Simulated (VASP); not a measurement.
# BP in VASP: further runs

The runs below take BP through single point, with PBE, r2SCAN.

Program: VASP 6.6.1. These are calculated values, not measurements. Logs are shortened: lines on timing, memory, paths and dates and some standing lists are left out, and cuts for length are marked.

### Step 1. The cell of the first run

The cell holds a slab with vacuum, 2 atoms: a = 3.204 Å, b = 3.204 Å, c = 24.600 Å, α = 90.00°, β = 90.00°, γ = 120.00°.

### Step 2. Single point, PBE

INCAR reads:

```
SYSTEM = BP
PREC = Accurate
ENCUT = 420
EDIFF = 1E-6
ISMEAR = 0
SIGMA = 0.01
LREAL = .False.
LASPH = .True.
NELM = 120
ALGO = Normal
ISIF = 2
LWAVE = .False.
LCHARG = .False.
LDIPOL = .True.
IDIPOL = 3
DIPOL = 0.5 0.5 0.333
GGA = PE
NBANDS = 11
GGA_COMPAT = .False.
NELMDL = -8
```

KPOINTS reads:

```
Automatic mesh
0
Gamma
  12 12 1
  0 0 0
```

POSCAR reads:

```
BP
1.0
    3.2037641026      0.0000000000      0.0000000000
   -1.6018820513      2.7745411006      0.0000000000
    0.0000000000      0.0000000000     24.6000000000
B P
1 1
Direct
    0.3333333333      0.6666666667      0.3333333333
    0.6666666667      0.3333333333      0.3333333333
```

Potentials or basis: VASP PAW PBE potentials, release 64 (B, P).

Launch:

```
$ cat potpaw_PBE.64/B/POTCAR potpaw_PBE.64/P/POTCAR > POTCAR
$ mpirun -np 1 vasp_std > vasp.out
```

OUTCAR:

```text
SYSTEM = BP
   PREC = Accurate
   ENCUT = 420
   EDIFF = 1E-6
   ISMEAR = 0
   LREAL = .False.
   LASPH = .True.
   NELM = 120
   ISIF = 2
   GGA = PE
   NELMDL = -8

 ion  position               nearest neighbor table
   1  0.333  0.667  0.333-   2 1.85   2 1.85   2 1.85
   2  0.667  0.333  0.333-   1 1.85   1 1.85   1 1.85

  LATTYP: Found a hexagonal cell.
 ALAT       =     3.2037641026
 C/A-ratio  =     7.6784679559

  Lattice vectors:

 A1 = (   3.2037641026,   0.0000000000,   0.0000000000)
 A2 = (  -1.6018820513,   2.7745411006,   0.0000000000)
 A3 = (   0.0000000000,   0.0000000000,  24.6000000000)

Analysis of symmetry for initial positions (statically):
=====================================================================
 Subroutine PRICEL returns:
 Original cell was already a primitive cell.

 Routine SETGRP: Setting up the symmetry group for a
 hexagonal supercell.

 Subroutine GETGRP returns: Found 12 space group operations
 (whereof  6 operations were pure point group operations)
 out of a pool of 24 trial point group operations.

The static configuration has the point symmetry C_3v.
 The point group associated with its full space group is D_3h.

Analysis of symmetry for dynamics (positions and initial velocities):
=====================================================================
 Subroutine PRICEL returns:
 Original cell was already a primitive cell.

 Routine SETGRP: Setting up the symmetry group for a
 hexagonal supercell.

 Subroutine GETGRP returns: Found 12 space group operations
 (whereof  6 operations were pure point group operations)
 out of a pool of 24 trial point group operations.

The dynamic configuration has the point symmetry C_3v.
 The point group associated with its full space group is D_3h.

 Subroutine INISYM returns: Found 12 space group operations
 (whereof  6 operations are pure point group operations),
 and found     1 'primitive' translations

----------------------------------------------------------------------------------------

                                     Primitive cell

  volume of cell :     218.6688

  direct lattice vectors                    reciprocal lattice vectors
     3.203764103  0.000000000  0.000000000     0.312132844  0.180209981  0.000000000
    -1.601882051  2.774541101  0.000000000     0.000000000  0.360419963  0.000000000
     0.000000000  0.000000000 24.600000000     0.000000000  0.000000000  0.040650407

  length of vectors
     3.203764103  3.203764103 24.600000000     0.360419963  0.360419963  0.040650407

  position of ions in fractional coordinates (direct lattice)
     0.333333333  0.666666667  0.333333333
     0.666666667  0.333333333  0.333333333

  ion indices of the primitive-cell ions
   primitive index   ion index
                 1           1
                 2           2

----------------------------------------------------------------------------------------

 KPOINTS: Automatic mesh

Automatic generation of k-mesh.
 Grid dimensions read from file:
 generate k-points for:   12   12    1

 Generating k-lattice:

  Cartesian coordinates                     Fractional coordinates (reciprocal lattice)
     0.026011070  0.015017498  0.000000000     0.083333333 -0.000000000  0.000000000
     0.000000000  0.030034997  0.000000000     0.000000000  0.083333333  0.000000000
     0.000000000  0.000000000  0.040650407     0.000000000  0.000000000  1.000000000

  Length of vectors
     0.030034997  0.030034997  0.040650407

  Shift w.r.t. Gamma in fractional coordinates (k-lattice)
     0.000000000  0.000000000  0.000000000

 Subroutine IBZKPT returns following result:
 ===========================================

 Found     19 irreducible k-points:

 Following reciprocal coordinates:
            Coordinates               Weight
  0.000000  0.000000  0.000000      1.000000
  0.083333  0.000000  0.000000      6.000000
  0.166667  0.000000  0.000000      6.000000
  0.250000  0.000000  0.000000      6.000000
  0.333333  0.000000  0.000000      6.000000
  0.416667  0.000000  0.000000      6.000000
[... 11 lines left out ...]
  0.333333  0.250000  0.000000     12.000000
  0.333333  0.333333  0.000000      2.000000
   k-points           NKPTS =     19   k-points in BZ     NKDIM =     19   number of bands    NBANDS=     11
   number of dos      NEDOS =    301   number of ions     NIONS =      2
   total plane-waves  NPLWV =  96768
   dimension x,y,z NGX =    24 NGY =   24 NGZ =  168
   dimension x,y,z NGXF=    48 NGYF=   48 NGZF=  336
   ions per type =               1   1
   NGX,Y,Z   is equivalent  to a cutoff of  12.45, 12.45, 11.35 a.u.
   NGXF,Y,Z  is equivalent  to a cutoff of  24.91, 24.91, 22.71 a.u.
 SYSTEM =  BP
   PREC   = accura    normal or accurate (medium, high low for compatibility)
   ISTART =      0    job   : 0-new  1-cont  2-samecut
   ICHARG =      2    charge: 1-file 2-atom 10-const
   ISPIN  =      1    spin polarized calculation?
   LNONCOLLINEAR =      F non collinear calculations
   LSORBIT =      F    spin-orbit coupling
   LASPH  =      T    aspherical Exc in radial PAW
   ENCUT  =  420.0 eV  30.87 Ry    5.56 a.u.   5.35  5.35 41.11*2*pi/ulx,y,z
   NELM   =    120;   NELMIN=  2; NELMDL= -8     # of ELM steps
   EDIFF  = 0.1E-05   stopping-criterion for ELM
   LREAL  =      F    real-space projection
[... 7 lines left out ...]
   TEBEG  =    0.0;   TEEND  =   0.0 temperature during run
   PSTRESS=    0.0 pullay stress
   NELECT =       8.0000    total number of electrons
   NUPDOWN=      -1.0000    fix difference up-down
   EMIN   =  10.00;   EMAX   =-10.00  energy-range for DOS
   EFERMI =   0.00;   METHOD = LEGACY
   ISMEAR =     0;   SIGMA  =   0.01  broadening in eV -4-tet -1-fermi 0-gaus
   EFERMI_NEDOS =   21; number of points for ismear=-14 and -15
   IALGO  =     38    algorithm
   IMIX   =      4    mixing-type and parameters
     AMIX     =   0.40;   BMIX     =  1.00
     AMIX_MAG =   1.60;   BMIX_MAG =  1.00
  volume/ion in A,a.u.               =     109.33       737.82
  Fermi-wavevector in a.u.,A,eV,Ry     =   0.543470  1.027010  4.018618  0.295360
  Thomas-Fermi vector in A             =   1.571961
   LORBIT       =      0    0 simple, 1 ext, 2 COOP (PROOUT), +10 PAW based schemes
   GGA     = PE    functional components
   LHFCALC =     F    Hartree Fock is set to
   AEXX    =    0.0000 exact exchange contribution
   IVDW    =     0    specifies the selected vdW correction
   LEPSILON=     F    determine dielectric tensor
   LRPA    =     F    only Hartree local field effects (RPA)
 non-spin polarized calculation
 Gauss-broadening in eV      SIGMA  =   0.01
  energy-cutoff  :      420.00
  volume of cell :      218.67
 maximum number of plane-waves:      4355
 NGX is ok and might be reduce to    24
   NGX = 11   NGY = 11   NGZ = 83

 dipolmoment           0.000000      0.000000     -0.000002 electrons x Angstroem

 number of electron       8.0000000 magnetization

 dipolmoment           0.000000      0.000000      0.000007 electrons x Angstroem

 Free energy of the ion-electron system (eV)
  ---------------------------------------------------
  ext. energy  EPLUGINS =         0.00000000
  ---------------------------------------------------
  free energy    TOTEN  =       -12.17039402 eV

  energy without entropy =      -12.17039402  energy(sigma->0) =      -12.17039402

 E-fermi :  -3.7352     XC(G=0):  -1.7613

 val. band max:       -3.8056256247   @ k =   0.3333   0.3333   0.0000
 cond. band min:      -2.9073889931   @ k =   0.3333   0.3333   0.0000
 fundamental gap:      0.8982366316
 Fermi energy:        -3.7351576712

 k-point     1 :       0.0000    0.0000    0.0000
  band No.  band energies     occupation
      1     -17.5220      2.00000
      2      -7.9765      2.00000
      3      -5.4444      2.00000
      4      -5.4444      2.00000
      5      -0.0501      0.00000
      6       0.8869      0.00000
      7       0.8869      0.00000
      8       1.0722      0.00000
      9       1.3419      0.00000
     10       1.8537      0.00000
     11       1.9152      0.00000

 k-point     2 :       0.0833    0.0000    0.0000
  band No.  band energies     occupation
      1     -17.4158      2.00000
      2      -7.8613      2.00000
      3      -5.9817      2.00000
      4      -5.6502      2.00000
      5       0.0684      0.00000
      6       0.7025      0.00000
      7       1.2051      0.00000
      8       1.3204      0.00000
      9       1.4820      0.00000
     10       2.0492      0.00000
     11       2.2065      0.00000

 k-point     3 :       0.1667    0.0000    0.0000
  band No.  band energies     occupation
      1     -17.1000      2.00000
      2      -7.5184      2.00000
      3      -7.2480      2.00000
      4      -6.1254      2.00000
      5       0.1766      0.00000
      6       0.5645      0.00000
      7       1.6014      0.00000
      8       1.8899      0.00000
      9       2.4478      0.00000
     10       2.4732      0.00000
     11       2.6874      0.00000
[... 197 lines left out ...]
 k-point    18 :       0.3333    0.2500    0.0000
  band No.  band energies     occupation
      1     -14.3223      2.00000
      2     -11.6492      2.00000
      3      -9.6581      2.00000
      4      -4.3027      2.00000
      5      -2.4491      0.00000
      6       2.7023      0.00000
      7       2.9484      0.00000
      8       4.2680      0.00000
      9       5.3319      0.00000
     10       6.1356      0.00000
     11       6.3559      0.00000

 k-point    19 :       0.3333    0.3333    0.0000
  band No.  band energies     occupation
      1     -14.0641      2.00000
      2     -11.7195      2.00000
      3     -10.0907      2.00000
      4      -3.8056      2.00000
      5      -2.9074      0.00000
      6       2.5897      0.00000
      7       3.5282      0.00000
      8       4.7137      0.00000
      9       5.8569      0.00000
     10       6.8586      0.00000
     11       6.9553      0.00000

------------------------ aborting loop because EDIFF is reached ----------------------------------------

 vacuum level on the upper side and lower side of the slab       (xc-potential included)        -0.008        -0.008

  FORCE on cell =-STRESS in cart. coord.  units (eV):
  Direction    XX          YY          ZZ          XY          YZ          ZX
  --------------------------------------------------------------------------------------
  -------------------------------------------------------------------------------------
  Total        0.2855734      0.2855734     -0.0039678     -0.0000000      0.0000000      0.0000000
  in kB        2.0923848      2.0923848     -0.0290721     -0.0000000      0.0000000      0.0000000
  external PRESSURE =       1.3852325 kB  Pullay stress =       0.0000000 kB

 VOLUME and BASIS-vectors are now :
 -----------------------------------------------------------------------------
  energy-cutoff  :      420.00
  volume of cell :      218.67
      direct lattice vectors                 reciprocal lattice vectors
     3.203764103  0.000000000  0.000000000     0.312132844  0.180209981  0.000000000
    -1.601882051  2.774541101  0.000000000     0.000000000  0.360419963  0.000000000
     0.000000000  0.000000000 24.600000000     0.000000000  0.000000000  0.040650407

 POSITION                                       TOTAL-FORCE (eV/Angst)
 -----------------------------------------------------------------------------------
     -0.00000      1.84969      8.20000         0.000000      0.000000     -0.000000
      1.60188      0.92485      8.20000        -0.000000      0.000000      0.000000
 -----------------------------------------------------------------------------------
    total drift:                               -0.000000      0.000000      0.000045

  FREE ENERGIE OF THE ION-ELECTRON SYSTEM (eV)
  ---------------------------------------------------
  free  energy   TOTEN  =       -12.1703940219 eV

  energy  without entropy=      -12.1703940219  energy(sigma->0) =      -12.17039402

 vacuum level on the upper side and lower side of the slab         1.299         1.299
```

Wall time 50 s (1 thread of Intel Xeon (Emerald Rapids), shared host); peak memory 0.29 GiB.

Results:

- Free energy: -12.1704 eV
- Band gap on the k mesh: 0.90 eV

### Step 3. Single point, r2SCAN

POSCAR is that of step 2.

INCAR.step1 reads:

```
SYSTEM = BP
PREC     = Accurate       ! precision mode
ENCUT    = 460            ! plane-wave cutoff, eV
ISMEAR   = 0              ! smearing method
SIGMA    = 0.01           ! smearing width, eV
LREAL    = .False.        ! projectors in reciprocal space
LASPH    = .True.         ! aspherical terms in the spheres
NELM     = 120            ! most SCF steps
LDIPOL   = .True.       
IDIPOL   = 3            
DIPOL    = 0.5 0.5 0.333
NBANDS   = 11             ! bands
GGA      = PE             ! functional
ALGO     = Normal         ! electronic algorithm
EDIFF    = 1E-5           ! SCF threshold, eV
LWAVE    = .True.         ! write WAVECAR
LCHARG   = .False.        ! write CHGCAR
GGA_COMPAT= .False.      
NELMDL   = -8
```

INCAR.step2 reads:

```
SYSTEM = BP
PREC     = Accurate       ! precision mode
ENCUT    = 460            ! plane-wave cutoff, eV
EDIFF    = 1E-6           ! SCF threshold, eV
ISMEAR   = 0              ! smearing method
SIGMA    = 0.01           ! smearing width, eV
LREAL    = .False.        ! projectors in reciprocal space
LASPH    = .True.         ! aspherical terms in the spheres
NELM     = 120            ! most SCF steps
ALGO     = Normal         ! electronic algorithm
ISIF     = 2              ! what is computed and relaxed
LWAVE    = .False.        ! write WAVECAR
LCHARG   = .False.        ! write CHGCAR
LDIPOL   = .True.       
IDIPOL   = 3            
DIPOL    = 0.5 0.5 0.333
METAGGA  = R2SCAN         ! meta-GGA
LMIXTAU  = .True.       
NBANDS   = 11             ! bands
ISTART   = 1            
GGA_COMPAT= .False.
```

KPOINTS is that of step 2.

Potentials or basis: VASP PAW PBE potentials, release 64 (B, P).

Launch:

```
$ cat potpaw_PBE.64/B/POTCAR potpaw_PBE.64/P/POTCAR > POTCAR
$ cp INCAR.step1 INCAR
$ mpirun -np 1 vasp_std > vasp.out
$ cp INCAR.step2 INCAR
$ mpirun -np 1 vasp_std > vasp.out
```

Wall time 2.9 min (1 thread of Intel Xeon 8481C, shared host); peak memory 0.35 GiB.

It converged, with:

```yaml
Free_energy: -16.4771 eV
Band_gap_on_the_k_mesh: 1.10 eV
```

Levels at points of the mesh, in eV from the valence-band top:
| k point | band 1 | band 2 | band 3 | band 4 | band 5 | band 6 | band 7 | band 8 | band 9 |
| --- | --- | --- | --- | --- | --- | --- | --- | --- | --- |
| (0.00, 0.00, 0.00) | -14.45 | -4.39 | -1.75 | -1.75 | 4.18 | 5.01 | 5.01 | 5.28 | 5.35 |
| (0.50, 0.00, 0.00) | -11.44 | -8.83 | -3.85 | -1.09 | 1.67 | 3.19 | 8.41 | 9.37 | 9.92 |

Caveat: the PAW data sets were made with another functional, which shifts forces and pressure a little.
